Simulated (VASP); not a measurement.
# FeSi2 (P4/mmm) in VASP: further runs

Runs on FeSi2. Level: PBEsol. Tasks: relaxation of the atoms, single point.

Program: VASP 6.6.1. These are calculated values, not measurements. Logs are shortened: lines on timing, memory, paths and dates and some standing lists are left out, and cuts for length are marked.

### 1 The cell of the first run

Symmetry: P4/mmm, No. 123, tetragonal system. The conventional cell has a = 2.730 Å, b = 2.730 Å, c = 5.208 Å, α = 90.00°, β = 90.00°, γ = 90.00°. Fe (site symmetry 4/mmm) has 8 Si at 2.39 Å and 4 Fe at 2.73 Å within 3.2 Å. Si (site symmetry 4mm) has 6 Si at 2.38 to 2.82 Å and 4 Fe at 2.39 Å within 3.1 Å.

### 2 Relaxation of the atoms, PBEsol (equal strain along all axes, cell held: +2.0 %)

Contents of INCAR:

```
SYSTEM = FeSi2
  PREC = Accurate
  ENCUT = 520
  EDIFF = 1E-7
  ISMEAR = 0
  SIGMA = 0.1
  LREAL = .False.
  LASPH = .True.
  NELM = 80
  ALGO = Normal
  ISIF = 2
  LWAVE = .False.
  LCHARG = .False.
  GGA = PS
  IBRION = 2
  NSW = 60
  EDIFFG = -0.008
```

Contents of KPOINTS:

```
Automatic mesh
0
Gamma
  16 16 8
  0 0 0
```

Contents of POSCAR:

```
FeSi2
1.0
    2.7298072044      0.0000000000      0.0000000000
    0.0000000000      2.7298072044      0.0000000000
    0.0000000000      0.0000000000      5.2084896194
Fe Si
1 2
Direct
    0.0000000000      0.0000000000      0.0000000000
    0.5000000000      0.5000000000      0.2711004571
    0.5000000000      0.5000000000      0.7288995429
```

Potentials or basis: VASP PAW PBE potentials, release 64 (Fe, Si).

Launch:

```console
$ cat potpaw_PBE.64/Fe/POTCAR potpaw_PBE.64/Si/POTCAR > POTCAR
$ mpirun -np 1 vasp_std > vasp.out
```

OUTCAR:

```text
SYSTEM = FeSi2
   PREC = Accurate
   ENCUT = 520
   EDIFF = 1E-7
   ISMEAR = 0
   LREAL = .False.
   LASPH = .True.
   NELM = 80
   ISIF = 2
   GGA = PS
   IBRION = 2
   NSW = 60
   EDIFFG = -0.008

 ion  position               nearest neighbor table
   1  0.000  0.000  0.000-   2 2.39   3 2.39   2 2.39   3 2.39   2 2.39   3 2.39   2 2.39   3 2.39

   2  0.500  0.500  0.271-   3 2.38   1 2.39   1 2.39   1 2.39   1 2.39   3 2.82
   3  0.500  0.500  0.729-   2 2.38   1 2.39   1 2.39   1 2.39   1 2.39   2 2.82

  LATTYP: Found a simple tetragonal cell.
 ALAT       =     2.7298072044
 C/A-ratio  =     1.9080064010

  Lattice vectors:

 A1 = (   2.7298072044,   0.0000000000,   0.0000000000)
 A2 = (   0.0000000000,   2.7298072044,   0.0000000000)
 A3 = (   0.0000000000,   0.0000000000,   5.2084896194)

Analysis of symmetry for initial positions (statically):
=====================================================================
 Subroutine PRICEL returns:
 Original cell was already a primitive cell.

 Routine SETGRP: Setting up the symmetry group for a
 simple tetragonal supercell.

 Subroutine GETGRP returns: Found 16 space group operations
 (whereof 16 operations were pure point group operations)
 out of a pool of 16 trial point group operations.

The static configuration has the point symmetry D_4h.

Analysis of symmetry for dynamics (positions and initial velocities):
=====================================================================
 Subroutine PRICEL returns:
 Original cell was already a primitive cell.

 Routine SETGRP: Setting up the symmetry group for a
 simple tetragonal supercell.

 Subroutine GETGRP returns: Found 16 space group operations
 (whereof 16 operations were pure point group operations)
 out of a pool of 16 trial point group operations.

The dynamic configuration has the point symmetry D_4h.

 Subroutine INISYM returns: Found 16 space group operations
 (whereof 16 operations are pure point group operations),
 and found     1 'primitive' translations

----------------------------------------------------------------------------------------

                                     Primitive cell

  volume of cell :      38.8129

  direct lattice vectors                    reciprocal lattice vectors
     2.729807204  0.000000000  0.000000000     0.366326237  0.000000000  0.000000000
     0.000000000  2.729807204  0.000000000     0.000000000  0.366326237  0.000000000
     0.000000000  0.000000000  5.208489619     0.000000000  0.000000000  0.191994239

  length of vectors
     2.729807204  2.729807204  5.208489619     0.366326237  0.366326237  0.191994239

  position of ions in fractional coordinates (direct lattice)
     0.000000000  0.000000000  0.000000000
     0.500000000  0.500000000  0.271100457
     0.500000000  0.500000000  0.728899543

  ion indices of the primitive-cell ions
   primitive index   ion index
                 1           1
                 2           2
                 3           3

----------------------------------------------------------------------------------------

 KPOINTS: Automatic mesh

Automatic generation of k-mesh.
 Grid dimensions read from file:
 generate k-points for:   16   16    8

 Generating k-lattice:

  Cartesian coordinates                     Fractional coordinates (reciprocal lattice)
     0.022895390  0.000000000  0.000000000     0.062500000  0.000000000  0.000000000
     0.000000000  0.022895390  0.000000000     0.000000000  0.062500000  0.000000000
     0.000000000  0.000000000  0.023999280     0.000000000  0.000000000  0.125000000

  Length of vectors
     0.022895390  0.022895390  0.023999280

  Shift w.r.t. Gamma in fractional coordinates (k-lattice)
     0.000000000  0.000000000  0.000000000

 Subroutine IBZKPT returns following result:
 ===========================================

 Found    225 irreducible k-points:

 Following reciprocal coordinates:
            Coordinates               Weight
  0.000000  0.000000  0.000000      1.000000
  0.062500  0.000000  0.000000      4.000000
  0.125000  0.000000  0.000000      4.000000
  0.187500  0.000000  0.000000      4.000000
  0.250000  0.000000  0.000000      4.000000
  0.312500  0.000000  0.000000      4.000000
[... 16 lines left out ...]
  0.437500  0.125000  0.000000      8.000000
  0.500000  0.125000  0.000000      4.000000
 [... further k-points ...]
   k-points           NKPTS =    225   k-points in BZ     NKDIM =    225   number of bands    NBANDS=     12
   number of dos      NEDOS =    301   number of ions     NIONS =      3
   total plane-waves  NPLWV =  16000
   dimension x,y,z NGX =    20 NGY =   20 NGZ =   40
   dimension x,y,z NGXF=    40 NGYF=   40 NGZF=   80
   ions per type =               1   2
   NGX,Y,Z   is equivalent  to a cutoff of  12.18, 12.18, 12.77 a.u.
   NGXF,Y,Z  is equivalent  to a cutoff of  24.36, 24.36, 25.53 a.u.
 SYSTEM =  FeSi2
   PREC   = accura    normal or accurate (medium, high low for compatibility)
   ISTART =      0    job   : 0-new  1-cont  2-samecut
   ICHARG =      2    charge: 1-file 2-atom 10-const
   ISPIN  =      1    spin polarized calculation?
   LNONCOLLINEAR =      F non collinear calculations
   LSORBIT =      F    spin-orbit coupling
   LASPH  =      T    aspherical Exc in radial PAW
   ENCUT  =  520.0 eV  38.22 Ry    6.18 a.u.   5.08  5.08  9.68*2*pi/ulx,y,z
   NELM   =     80;   NELMIN=  2; NELMDL= -5     # of ELM steps
   EDIFF  = 0.1E-06   stopping-criterion for ELM
   LREAL  =      F    real-space projection
   EDIFFG = -.8E-02   stopping-criterion for IOM
   NSW    =     60    number of steps for IOM
   IBRION =      2    ionic relax: 0-MD 1-quasi-New 2-CG
   NFREE  =      1    steps in history (QN), initial steepest desc. (CG)
   ISIF   =      2    stress and relaxation
   ISYM   =      2    0-nonsym 1-usesym 2-fastsym
   POTIM  = 0.5000    time-step for ionic-motion
   TEBEG  =    0.0;   TEEND  =   0.0 temperature during run
   PSTRESS=    0.0 pullay stress
   NELECT =      16.0000    total number of electrons
   NUPDOWN=      -1.0000    fix difference up-down
   EMIN   =  10.00;   EMAX   =-10.00  energy-range for DOS
   EFERMI =   0.00;   METHOD = LEGACY
   ISMEAR =     0;   SIGMA  =   0.10  broadening in eV -4-tet -1-fermi 0-gaus
   EFERMI_NEDOS =   21; number of points for ismear=-14 and -15
   IALGO  =     38    algorithm
   IMIX   =      4    mixing-type and parameters
     AMIX     =   0.40;   BMIX     =  1.00
     AMIX_MAG =   1.60;   BMIX_MAG =  1.00
  volume/ion in A,a.u.               =      12.94        87.31
  Fermi-wavevector in a.u.,A,eV,Ry     =   1.218399  2.302440 20.197800  1.484496
  Thomas-Fermi vector in A             =   2.353687
   LORBIT       =      0    0 simple, 1 ext, 2 COOP (PROOUT), +10 PAW based schemes
   GGA     = PS    functional components
   LHFCALC =     F    Hartree Fock is set to
   AEXX    =    0.0000 exact exchange contribution
   IVDW    =     0    specifies the selected vdW correction
   LEPSILON=     F    determine dielectric tensor
   LRPA    =     F    only Hartree local field effects (RPA)
 conjugate gradient relaxation of ions
 non-spin polarized calculation
 Gauss-broadening in eV      SIGMA  =   0.10
  energy-cutoff  :      520.00
  volume of cell :       38.81
 maximum number of plane-waves:      1068
   NGX = 11   NGY = 11   NGZ = 19

--------------------------------------- Ionic step        1  -------------------------------------------

 number of electron      15.9999995 magnetization

 Free energy of the ion-electron system (eV)
  ---------------------------------------------------
  ext. energy  EPLUGINS =         0.00000000
  ---------------------------------------------------
  free energy    TOTEN  =       -21.88240612 eV

  energy without entropy =      -21.87646370  energy(sigma->0) =      -21.87943491

------------------------ aborting loop because EDIFF is reached ----------------------------------------

  FORCE on cell =-STRESS in cart. coord.  units (eV):
  Direction    XX          YY          ZZ          XY          YZ          ZX
  --------------------------------------------------------------------------------------
  -------------------------------------------------------------------------------------
  Total       -2.3014221     -2.3014221     -2.7980064      0.0000000      0.0000000     -0.0000000
  in kB      -95.0016409    -95.0016409   -115.5004109      0.0000000      0.0000000     -0.0000000
  external PRESSURE =    -101.8345643 kB  Pullay stress =       0.0000000 kB
[... 59 lines left out ...]
  energy  without entropy=      -21.8768116465  energy(sigma->0) =      -21.87982706

--------------------------------------- Ionic step        3  -------------------------------------------

 number of electron      15.9999995 magnetization

 Free energy of the ion-electron system (eV)
  ---------------------------------------------------
  ext. energy  EPLUGINS =         0.00000000
  ---------------------------------------------------
  free energy    TOTEN  =       -21.88287394 eV

  energy without entropy =      -21.87686203  energy(sigma->0) =      -21.87986798

 E-fermi :   9.3057     XC(G=0): -11.8529

 val. band max:        9.2969028816   @ k =   0.4375   0.2500   0.0000
 cond. band min:       9.3100504135   @ k =   0.4375   0.4375   0.0000
 fundamental gap:      0.0131475318
 Fermi energy:         9.3056906030

 k-point     1 :       0.0000    0.0000    0.0000
  band No.  band energies     occupation
      1      -4.2655      2.00000
      2       0.2865      2.00000
      3       1.6362      2.00000
      4       5.9392      2.00000
      5       7.7668      2.00000
      6       7.8685      2.00000
      7       7.8685      2.00000
      8       8.6815      2.00000
      9      13.6256      0.00000
     10      13.6256      0.00000
     11      15.5142      0.00000
     12      16.3902      0.00000
[... 331 lines left out ...]
 k-point    24 :       0.5000    0.1250    0.0000
  band No.  band energies     occupation
      1      -0.2237      2.00000
      2       1.9332      2.00000
      3       2.7197      2.00000
      4       4.9369      2.00000
      5       5.4991      2.00000
      6       6.6025      2.00000
      7       7.4364      2.00000
      8       8.5670      2.00000
      9       9.3949      0.20717
     10      10.5380      0.00000
     11      11.6213      0.00000
     12      14.4205      0.00000

 [... further k-points ...]

------------------------ aborting loop because EDIFF is reached ----------------------------------------

  FORCE on cell =-STRESS in cart. coord.  units (eV):
  Direction    XX          YY          ZZ          XY          YZ          ZX
  --------------------------------------------------------------------------------------
  -------------------------------------------------------------------------------------
  Total       -2.2446457     -2.2446457     -2.7929800      0.0000000      0.0000000     -0.0000000
  in kB      -92.6579377    -92.6579377   -115.2929234      0.0000000      0.0000000     -0.0000000
  external PRESSURE =    -100.2029329 kB  Pullay stress =       0.0000000 kB
[... 18 lines left out ...]
  FREE ENERGIE OF THE ION-ELECTRON SYSTEM (eV)
  ---------------------------------------------------
  free  energy   TOTEN  =       -21.8828739431 eV

  energy  without entropy=      -21.8768620264  energy(sigma->0) =      -21.87986798

 reached required accuracy - stopping structural energy minimisation
```

It took 84 s on 1 thread of Intel Xeon Platinum 8488C (Sapphire Rapids), shared host; peak memory 0.24 GiB.

What came out:

- Free energy: -21.8829 eV
- Energy gained by relaxing: 0.2 meV/atom
- Ionic steps: 3
- Pressure after relaxing: -10.0 GPa
- Band gap on the k mesh: zero (bands 8 and 9 overlap by 0.31 eV)

Stress tensor (GPa, compression positive):
```
 -9.27   0.00   0.00
  0.00  -9.27   0.00
  0.00   0.00 -11.53
```

Step by step:
```csv
step,energy change (eV),largest force (eV/Å),pressure (GPa)
1,0.0000,0.1106,-10.18
2,-0.0004,0.0288,-9.99
3,-0.0005,0.0001,-10.02
```

Final structure:
```xyz
3
Lattice="2.7298 0.0000 0.0000 0.0000 2.7298 0.0000 0.0000 0.0000 5.2085" Properties=species:S:1:pos:R:3 pbc="T T T"
Fe    0.0000    0.0000    0.0000
Si    1.3649    1.3649    1.4078
Si    1.3649    1.3649    3.8007
```

Caveat: the cell differs from its parent crystal (equal strain along all axes, cell held: +2.0 %); the PAW data sets were made with another functional, which shifts forces and pressure a little; the run has no spin polarisation.

### 3 Single point, PBEsol (equal strain along all axes, cell held: +3.0 %, then relaxed in part)

Contents of INCAR:

```
PREC     = Accurate       # precision mode
ENCUT    = 690            # plane-wave cutoff, eV
EDIFF    = 1E-6           # SCF threshold, eV
ISMEAR   = 0              # smearing method
SIGMA    = 0.1            # smearing width, eV
LREAL    = F              # projectors in reciprocal space
LASPH    = T              # aspherical terms in the spheres
NELM     = 120            # most SCF steps
ALGO     = Normal         # electronic algorithm
ISIF     = 2              # what is computed and relaxed
LWAVE    = F              # write WAVECAR
LCHARG   = T              # write CHGCAR
GGA      = PS             # functional
LELF     = T              # ELF
LVHAR    = T            
NBANDS   = 19             # bands
GGA_COMPAT= F
```

Contents of KPOINTS:

```
regular mesh
0
Gamma
  16 16 8
```

Contents of POSCAR:

```
FeSi2
1.0
    2.7565700201      0.0000000000      0.0000000000
    0.0000000000      2.7565700201      0.0000000000
    0.0000000000      0.0000000000      5.2595532431
Fe Si
1 2
Direct
    0.0000000000      0.0000000000      0.0000000000
    0.5000000000      0.5000000000      0.2691432377
    0.5000000000      0.5000000000      0.7308567623
```

Potentials or basis: VASP PAW PBE potentials, release 64 (Fe_sv, Si).

Launch:

```console
$ cat potpaw_PBE.64/Fe_sv/POTCAR potpaw_PBE.64/Si/POTCAR > POTCAR
$ mpirun -np 1 vasp_std > vasp.out
```

It took 1.9 min on 1 thread of Intel Xeon Platinum 8124M at 3.00GHz (Skylake/Cascade Lake), shared host; peak memory 0.36 GiB.

It converged, with:

- Free energy: -21.9000 eV
- Pressure: -14.4 GPa
- Largest force: 0.018 eV/Å
- Band gap on the k mesh: zero (bands 12 and 13 overlap by 0.27 eV)

Forces on the atoms (eV/Å):
```
Fe   0.000  0.000  0.000
Si   0.000  0.000 -0.018
Si   0.000  0.000  0.018
```

Stress tensor (GPa, compression positive):
```
-13.40   0.00   0.00
  0.00 -13.40   0.00
  0.00   0.00 -16.49
```

Levels at points of the mesh, in eV from the Fermi level:
```tsv
k point	band 9	band 10	band 11	band 12	band 13	band 14	band 15	band 16
(0.00, 0.00, 0.00)	-1.47	-1.40	-1.40	-0.62	4.16	4.16	6.01	7.07
(0.50, 0.00, 0.00)	-3.63	-2.86	-1.93	-1.01	0.10	1.12	2.21	7.82
(0.50, 0.50, 0.00)	-4.23	-3.18	-2.00	-0.26	0.10	2.49	3.03	3.03
(0.00, 0.00, 0.50)	-2.23	-1.45	-1.45	-0.62	2.16	5.17	5.17	6.27
(0.50, 0.00, 0.50)	-2.91	-2.20	-1.93	-1.02	0.48	2.06	4.40	4.89
(0.50, 0.50, 0.50)	-3.22	-3.22	-1.62	0.10	0.49	0.49	1.38	2.22
```

Caveat: the cell differs from its parent crystal (equal strain along all axes, cell held: +3.0 %, then relaxed in part); the cell stands under tension; the PAW data sets were made with another functional, which shifts forces and pressure a little; the run has no spin polarisation. Spin polarisation is off, so any magnetic state and its effect on volume and gap are missing.
